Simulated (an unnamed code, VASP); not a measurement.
Two plane-wave programs on SnSe2

Contents of POSCAR:

```
SnSe2
1.0
    3.8251493304      0.0000000000      0.0000000000
   -1.9125746652      3.3126764934      0.0000000000
    0.0000000000      0.0000000000      6.2582144416
Sn Se
1 2
Direct
    0.0000000000      0.0000000000      0.0000000000
    0.3333333333      0.6666666667      0.2520220383
    0.6666666667      0.3333333333      0.7479779617
```

Contents of INCAR.step1:

```
ALGO = Normal
EDIFF = 1E-4
ENCUT = 520
GGA = PE
ISMEAR = 0
LASPH = True
LCHARG = False
LREAL = False
LWAVE = True
NBANDS = 20
NELM = 60
PREC = Accurate
SIGMA = 0.01
```

Contents of INCAR.step2:

```
ALGO = Normal
EDIFF = 1E-7
ENCUT = 520
ISIF = 2
ISMEAR = 0
ISTART = 1
LASPH = True
LCHARG = False
LMIXTAU = True
LREAL = False
LWAVE = False
METAGGA = R2SCAN
NBANDS = 20
NELM = 60
PREC = Accurate
SIGMA = 0.01
```

Contents of KPOINTS:

```
k-points
0
Gamma
  12 12 4
```

Input for the unnamed code:

```yaml
crystal:
  lattice:
    - [3.8251493304, 0.0, 0.0]
    - [-1.9125746652, 3.3126764934, 0.0]
    - [0.0, 0.0, 6.2582144416]
  atoms:
    - { symbol: Sn, position: [0.0, 0.0, 0.0] }
    - { symbol: Se, position: [0.3333333333, 0.6666666667, 0.2520220383] }
    - { symbol: Se, position: [0.6666666667, 0.3333333333, 0.7479779617] }
kpoints:
  mp_grid: { grid: [12, 12, 4] }
  band_path:
    path:
      - [0.0, 0.0, 0.0]
      - [0.5, 0.0, 0.0]
      - [0.3333333333, 0.3333333333, 0.0]
      - [0.0, 0.0, 0.5]
      - [0.5, 0.0, 0.5]
      - [0.3333333333, 0.3333333333, 0.5]
      - [0.0, 0.153646, -0.138021]
      - [0.0, 0.458333, 0.346354]
    npoints: 1
hamiltonian:
  xc: r2scan
scf:
  occupations: { method: fixed }
  n_extra_bands: 4
output:
  forces: true
  stress: true
  eigenvalues: true
  write_density: true
  write_potential: true
  elf: true
  volumetric_format: npy
```

Change from the starting cell: uniaxial_z strain +0.5%.

Alike in both runs: task single point; functional r2SCAN; k mesh 12 × 12 × 4; no spin polarisation.

|  | VASP | unnamed code |
| --- | --- | --- |
| version | VASP 6.6.1 | unnamed code |
| potentials or method | VASP PAW PBE potentials, release 64 (Sn_d, Se) | plane waves, PAW |
| plane-wave cutoff (eV) | 520 | 500 |
| occupations | gaussian, width 0.01 eV | fixed |
| valence electrons in the cell | 26 | 46 |

```csv
,VASP,unnamed code,unnamed code less VASP
gap on the k mesh at the Fermi level (eV),1.03,1.02,-0.001
pressure (GPa),0.9,0.8,-0.05
"traceless stress, the component that is largest in VASP (GPa)",-0.09,-0.08,+0.005
rms of the force components (eV/Å),0.010,0.016,+0.0062
```

VASP's potentials were made for PBE, not for r2SCAN. Atom by atom the forces differ by 0.006 eV/Å (rms over components). VASP's potentials hold 26 valence electrons a cell and the unnamed code's 46, so a difference there can come from the potentials and not from the codes.

Time and hardware:

- unnamed code: 13 s of wall time on 2 threads of an Arm Neoverse V1, started by `dft run input.yaml --threads 2 --pin off --max-ram 2211MiB --backend cpu --events-out ev --progress --plain --runs-dir out`.

Each run was timed once on a shared host, so it is rough. A run may also have computed things that aren't shown. The unnamed code was a development build.
